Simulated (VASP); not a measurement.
# In4Sb3As (P-43m) in VASP: notebook

Runs on In4Sb3As. Level: PBE. Tasks: single point, relaxation of the atoms.

Program: VASP 6.6.1. These are calculated values, not measurements. Logs are shortened: lines on timing, memory, paths and dates and some standing lists are left out, and cuts for length are marked.

### Step 1. The cell of the first run

Symmetry: P-43m, No. 215, cubic system. Conventional cell: a = 6.254 Å, b = 6.254 Å, c = 6.254 Å, α = 90.00°, β = 90.00°, γ = 90.00°. Within 3.4 Å of In (site symmetry 3m) lie 1 As at 2.61 Å and 3 Sb at 2.74 Å. Within 3.6 Å of Sb (site symmetry -42m) lie 4 In at 2.74 Å. As (site symmetry -43m) has 4 In at 2.61 Å within 3.4 Å.

### Step 2. Single point, PBE (30.58 Å³/atom)

INCAR

```
SYSTEM = In4Sb3As
PREC     = Accurate       ! precision mode
ENCUT    = 520            ! plane-wave cutoff, eV
EDIFF    = 1E-6           ! SCF threshold, eV
ISMEAR   = 0              ! smearing method
SIGMA    = 0.1            ! smearing width, eV
LREAL    = .False.        ! projectors in reciprocal space
LASPH    = .True.         ! aspherical terms in the spheres
NELM     = 80             ! most SCF steps
ALGO     = Normal         ! electronic algorithm
ISIF     = 2              ! what is computed and relaxed
LWAVE    = .False.        ! write WAVECAR
LCHARG   = .True.         ! write CHGCAR
GGA      = PE             ! functional
LELF     = .True.         ! ELF
LVHAR    = .True.       
NBANDS   = 46             ! bands
```

KPOINTS

```
regular mesh
0
Gamma
  6 6 6
  0 0 0
```

POSCAR

```
In4Sb3As
1.0
    6.2539338802      0.0000000000      0.0000000000
    0.0000000000      6.2539338802      0.0000000000
    0.0000000000      0.0000000000      6.2539338802
In Sb As
4 3 1
Direct
    0.2409881804      0.7590118196      0.2409881804
    0.2409881804      0.2409881804      0.7590118196
    0.7590118196      0.7590118196      0.7590118196
    0.7590118196      0.2409881804      0.2409881804
    0.0000000000      0.5000000000      0.5000000000
    0.5000000000      0.5000000000      0.0000000000
    0.5000000000      0.0000000000      0.5000000000
    0.0000000000      0.0000000000      0.0000000000
```

Potentials or basis: VASP PAW PBE potentials, release 64 (In_d, Sb, As).

On the command line:

```console
cat potpaw_PBE.64/In_d/POTCAR potpaw_PBE.64/Sb/POTCAR potpaw_PBE.64/As/POTCAR > POTCAR
mpirun -np 1 vasp_std > vasp.out
```

OUTCAR:

```text
SYSTEM = In4Sb3As
   PREC = Accurate
   ENCUT = 520
   EDIFF = 1E-6
   ISMEAR = 0
   LREAL = .False.
   LASPH = .True.
   NELM = 80
   ISIF = 2
   GGA = PE

 ion  position               nearest neighbor table
   1  0.241  0.759  0.241-   8 2.61   6 2.74   7 2.74   5 2.74
   2  0.241  0.241  0.759-   8 2.61   6 2.74   7 2.74   5 2.74
   3  0.759  0.759  0.759-   8 2.61   6 2.74   7 2.74   5 2.74
   4  0.759  0.241  0.241-   8 2.61   6 2.74   7 2.74   5 2.74
   5  0.000  0.500  0.500-   1 2.74   2 2.74   3 2.74   4 2.74
   6  0.500  0.500  0.000-   1 2.74   2 2.74   3 2.74   4 2.74
   7  0.500  0.000  0.500-   1 2.74   2 2.74   3 2.74   4 2.74
   8  0.000  0.000  0.000-   1 2.61   2 2.61   3 2.61   4 2.61

  LATTYP: Found a simple cubic cell.
 ALAT       =     6.2539338802

  Lattice vectors:

 A1 = (   6.2539338802,   0.0000000000,   0.0000000000)
 A2 = (   0.0000000000,   6.2539338802,   0.0000000000)
 A3 = (   0.0000000000,   0.0000000000,   6.2539338802)

Analysis of symmetry for initial positions (statically):
=====================================================================
 Subroutine PRICEL returns:
 Original cell was already a primitive cell.

 Routine SETGRP: Setting up the symmetry group for a
 simple cubic supercell.

 Subroutine GETGRP returns: Found 24 space group operations
 (whereof 24 operations were pure point group operations)
 out of a pool of 48 trial point group operations.

The static configuration has the point symmetry T_d .

Analysis of symmetry for dynamics (positions and initial velocities):
=====================================================================
 Subroutine PRICEL returns:
 Original cell was already a primitive cell.

 Routine SETGRP: Setting up the symmetry group for a
 simple cubic supercell.

 Subroutine GETGRP returns: Found 24 space group operations
 (whereof 24 operations were pure point group operations)
 out of a pool of 48 trial point group operations.

The dynamic configuration has the point symmetry T_d .

 Subroutine INISYM returns: Found 24 space group operations
 (whereof 24 operations are pure point group operations),
 and found     1 'primitive' translations

----------------------------------------------------------------------------------------

                                     Primitive cell

  volume of cell :     244.6019

  direct lattice vectors                    reciprocal lattice vectors
     6.253933880  0.000000000  0.000000000     0.159899356  0.000000000  0.000000000
     0.000000000  6.253933880  0.000000000     0.000000000  0.159899356  0.000000000
     0.000000000  0.000000000  6.253933880     0.000000000  0.000000000  0.159899356

  length of vectors
     6.253933880  6.253933880  6.253933880     0.159899356  0.159899356  0.159899356

  position of ions in fractional coordinates (direct lattice)
     0.240988180  0.759011820  0.240988180
     0.240988180  0.240988180  0.759011820
     0.759011820  0.759011820  0.759011820
     0.759011820  0.240988180  0.240988180
     0.000000000  0.500000000  0.500000000
     0.500000000  0.500000000  0.000000000
     0.500000000  0.000000000  0.500000000
     0.000000000  0.000000000  0.000000000

  ion indices of the primitive-cell ions
   primitive index   ion index
                 1           1
                 2           2
                 3           3
                 4           4
                 5           5
                 6           6
                 7           7
                 8           8

----------------------------------------------------------------------------------------

 KPOINTS: regular mesh

Automatic generation of k-mesh.
 Grid dimensions read from file:
 generate k-points for:    6    6    6

 Generating k-lattice:

  Cartesian coordinates                     Fractional coordinates (reciprocal lattice)
     0.026649893  0.000000000  0.000000000     0.166666667  0.000000000  0.000000000
     0.000000000  0.026649893  0.000000000     0.000000000  0.166666667  0.000000000
     0.000000000  0.000000000  0.026649893     0.000000000  0.000000000  0.166666667

  Length of vectors
     0.026649893  0.026649893  0.026649893

  Shift w.r.t. Gamma in fractional coordinates (k-lattice)
     0.000000000  0.000000000  0.000000000

 Subroutine IBZKPT returns following result:
 ===========================================

 Found     20 irreducible k-points:

 Following reciprocal coordinates:
            Coordinates               Weight
  0.000000  0.000000  0.000000      1.000000
  0.166667  0.000000  0.000000      6.000000
  0.333333  0.000000  0.000000      6.000000
  0.500000  0.000000  0.000000      3.000000
  0.166667  0.166667  0.000000     12.000000
  0.333333  0.166667  0.000000     24.000000
[... 12 lines left out ...]
  0.500000  0.500000  0.333333      6.000000
  0.500000  0.500000  0.500000      1.000000
   k-points           NKPTS =     20   k-points in BZ     NKDIM =     20   number of bands    NBANDS=     46
   number of dos      NEDOS =    301   number of ions     NIONS =      8
   total plane-waves  NPLWV = 110592
   dimension x,y,z NGX =    48 NGY =   48 NGZ =   48
   dimension x,y,z NGXF=    96 NGYF=   96 NGZF=   96
   ions per type =               4   3   1
   NGX,Y,Z   is equivalent  to a cutoff of  12.76, 12.76, 12.76 a.u.
   NGXF,Y,Z  is equivalent  to a cutoff of  25.52, 25.52, 25.52 a.u.
 SYSTEM =  In4Sb3As
   PREC   = accura    normal or accurate (medium, high low for compatibility)
   ISTART =      0    job   : 0-new  1-cont  2-samecut
   ICHARG =      2    charge: 1-file 2-atom 10-const
   ISPIN  =      1    spin polarized calculation?
   LNONCOLLINEAR =      F non collinear calculations
   LSORBIT =      F    spin-orbit coupling
   LASPH  =      T    aspherical Exc in radial PAW
   ENCUT  =  520.0 eV  38.22 Ry    6.18 a.u.  11.63 11.63 11.63*2*pi/ulx,y,z
   NELM   =     80;   NELMIN=  2; NELMDL= -5     # of ELM steps
   EDIFF  = 0.1E-05   stopping-criterion for ELM
   LREAL  =      F    real-space projection
   EDIFFG = 0.1E-04   stopping-criterion for IOM
   NSW    =      0    number of steps for IOM
   IBRION =     -1    ionic relax: 0-MD 1-quasi-New 2-CG
   NFREE  =      0    steps in history (QN), initial steepest desc. (CG)
   ISIF   =      2    stress and relaxation
   ISYM   =      2    0-nonsym 1-usesym 2-fastsym
   POTIM  = 0.5000    time-step for ionic-motion
   TEBEG  =    0.0;   TEEND  =   0.0 temperature during run
   PSTRESS=    0.0 pullay stress
   NELECT =      72.0000    total number of electrons
   NUPDOWN=      -1.0000    fix difference up-down
   EMIN   =  10.00;   EMAX   =-10.00  energy-range for DOS
   EFERMI =   0.00;   METHOD = LEGACY
   ISMEAR =     0;   SIGMA  =   0.10  broadening in eV -4-tet -1-fermi 0-gaus
   EFERMI_NEDOS =   21; number of points for ismear=-14 and -15
   IALGO  =     38    algorithm
   IMIX   =      4    mixing-type and parameters
     AMIX     =   0.40;   BMIX     =  1.00
     AMIX_MAG =   1.60;   BMIX_MAG =  1.00
  volume/ion in A,a.u.               =      30.58       206.33
  Fermi-wavevector in a.u.,A,eV,Ry     =   1.089011  2.057933 16.135769  1.185946
  Thomas-Fermi vector in A             =   2.225205
   LORBIT       =      0    0 simple, 1 ext, 2 COOP (PROOUT), +10 PAW based schemes
   GGA     = PE    functional components
   LHFCALC =     F    Hartree Fock is set to
   AEXX    =    0.0000 exact exchange contribution
   IVDW    =     0    specifies the selected vdW correction
   LEPSILON=     F    determine dielectric tensor
   LRPA    =     F    only Hartree local field effects (RPA)
 non-spin polarized calculation
 Gauss-broadening in eV      SIGMA  =   0.10
  energy-cutoff  :      520.00
  volume of cell :      244.60
 maximum number of plane-waves:      6704
 NGX is ok and might be reduce to    48

 number of electron      71.9999995 magnetization

 Free energy of the ion-electron system (eV)
  ---------------------------------------------------
  ext. energy  EPLUGINS =         0.00000000
  ---------------------------------------------------
  free energy    TOTEN  =       -27.83717565 eV

  energy without entropy =      -27.83594046  energy(sigma->0) =      -27.83655805

 E-fermi :   5.6716     XC(G=0):  -9.0323

 val. band max:        5.6352493923   @ k =   0.0000   0.0000   0.0000
 cond. band min:       5.7403361360   @ k =   0.5000   0.5000   0.5000
 fundamental gap:      0.1050867437
 Fermi energy:         5.6716048159

 k-point     1 :       0.0000    0.0000    0.0000
  band No.  band energies     occupation
      1      -9.2594      2.00000
      2      -9.1999      2.00000
      3      -9.1999      2.00000
      4      -9.0931      2.00000
      5      -9.0931      2.00000
      6      -9.0931      2.00000
[... 38 lines left out ...]
     45       8.7902      0.00000
     46       8.7902      0.00000

 k-point     2 :       0.1667    0.0000    0.0000
  band No.  band energies     occupation
      1      -9.2554      2.00000
      2      -9.1950      2.00000
      3      -9.1941      2.00000
      4      -9.1017      2.00000
      5      -9.0891      2.00000
      6      -9.0891      2.00000
[... 38 lines left out ...]
     45       9.2073      0.00000
     46       9.2073      0.00000

 k-point     3 :       0.3333    0.0000    0.0000
  band No.  band energies     occupation
      1      -9.2468      2.00000
      2      -9.1838      2.00000
      3      -9.1782      2.00000
      4      -9.1236      2.00000
      5      -9.0784      2.00000
      6      -9.0784      2.00000
[... 822 lines left out ...]
     45       9.6287      0.00000
     46       9.8356      0.00000

 k-point    20 :       0.5000    0.5000    0.5000
  band No.  band energies     occupation
      1      -9.2296      2.00000
      2      -9.1547      2.00000
      3      -9.1547      2.00000
      4      -9.1547      2.00000
      5      -9.0714      2.00000
      6      -9.0714      2.00000
[... 38 lines left out ...]
     45       9.6860      0.00000
     46       9.6882      0.00000

------------------------ aborting loop because EDIFF is reached ----------------------------------------

  FORCE on cell =-STRESS in cart. coord.  units (eV):
  Direction    XX          YY          ZZ          XY          YZ          ZX
  --------------------------------------------------------------------------------------
  -------------------------------------------------------------------------------------
  Total       10.3206792     10.3206792     10.3206792      0.0000000      0.0000000     -0.0000000
  in kB       67.6019160     67.6019160     67.6019160      0.0000000      0.0000000     -0.0000000
  external PRESSURE =      67.6019160 kB  Pullay stress =       0.0000000 kB

 VOLUME and BASIS-vectors are now :
 -----------------------------------------------------------------------------
  energy-cutoff  :      520.00
  volume of cell :      244.60
      direct lattice vectors                 reciprocal lattice vectors
     6.253933880  0.000000000  0.000000000     0.159899356  0.000000000  0.000000000
     0.000000000  6.253933880  0.000000000     0.000000000  0.159899356  0.000000000
     0.000000000  0.000000000  6.253933880     0.000000000  0.000000000  0.159899356

 POSITION                                       TOTAL-FORCE (eV/Angst)
 -----------------------------------------------------------------------------------
      1.50712      4.74681      1.50712         0.005549     -0.005549      0.005549
      1.50712      1.50712      4.74681         0.005549      0.005549     -0.005549
      4.74681      4.74681      4.74681        -0.005549     -0.005549     -0.005549
      4.74681      1.50712      1.50712        -0.005549      0.005549      0.005549
      0.00000      3.12697      3.12697         0.000000     -0.000000      0.000000
      3.12697      3.12697      0.00000         0.000000     -0.000000      0.000000
      3.12697      0.00000      3.12697         0.000000     -0.000000      0.000000
      0.00000      0.00000      0.00000         0.000000     -0.000000      0.000000
 -----------------------------------------------------------------------------------
    total drift:                               -0.000000     -0.000000      0.000000

  FREE ENERGIE OF THE ION-ELECTRON SYSTEM (eV)
  ---------------------------------------------------
  free  energy   TOTEN  =       -27.8371756485 eV

  energy  without entropy=      -27.8359404552  energy(sigma->0) =      -27.83655805
```

Wall time 2.1 min (1 thread of Intel Xeon 6975P-C (Granite Rapids), shared host); peak memory 0.45 GiB.

What came out:

```
Free energy            : -27.8372 eV
Pressure               : 6.8 GPa
Largest force          : 0.010 eV/Å
Band gap on the k mesh : zero (filled and empty bands touch)
```

Forces in eV/Å, atoms in the order of the input:
```
In   0.006 -0.006  0.006
In   0.006  0.006 -0.006
In  -0.006 -0.006 -0.006
In  -0.006  0.006  0.006
Sb   0.000  0.000  0.000
Sb   0.000  0.000  0.000
Sb   0.000  0.000  0.000
As   0.000  0.000  0.000
```

Caveat: the cell stands under pressure; semilocal functionals underestimate gaps, and a narrow one can read as zero; spin-orbit coupling is left out, which moves the levels of the heavy elements.

[end of part 1 of 2]

The gap in the log of VASP goes by the Fermi energy; the results here count the filled bands.